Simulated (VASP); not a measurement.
Si, 2 atoms in the cell. It takes space group Fd-3m (No. 227, cubic). The conventional cell has a = 5.427 Å, b = 5.427 Å, c = 5.427 Å, α = 90.00°, β = 90.00°, γ = 90.00°. Within 3.1 Å of Si (site symmetry -43m) lie 4 Si at 2.35 Å. 

```yaml
Program: VASP 6.6.1
Task: single point
Functional: PBE-based global hybrid with 15 % exact exchange
Potentials_or_basis: VASP PAW PBE potentials, release 64 (Si)
Cutoff: 400 eV
k_mesh: 4 × 4 × 4
Occupations: gaussian, width 0.01 eV
Spin: no spin polarisation
Dipole_correction: no
Grid_for_exact_exchange_PRECFOCK: Normal
Share_of_exact_exchange: 0.15
Further_INCAR_settings: ALGO = Normal; EDIFF = 1e-06; NBANDS = 11
```

Potentials or basis: VASP PAW PBE potentials, release 64 (Si).

The run is started by

```bash
$ cat potpaw_PBE.64/Si/POTCAR > POTCAR
$ cp INCAR.step1 INCAR
$ mpirun -np 1 vasp_std > vasp.out
$ cp INCAR.step2 INCAR
$ mpirun -np 1 vasp_std > vasp.out
```

Hardware: 1 thread of Intel Xeon 8481C, with other jobs on the host.

**Question.** How long does it take, and how much memory?

**Answer.** It took 64 s on 1 thread of Intel Xeon 8481C, on a shared host, peak memory 0.15 GiB. Counts: k points 8.
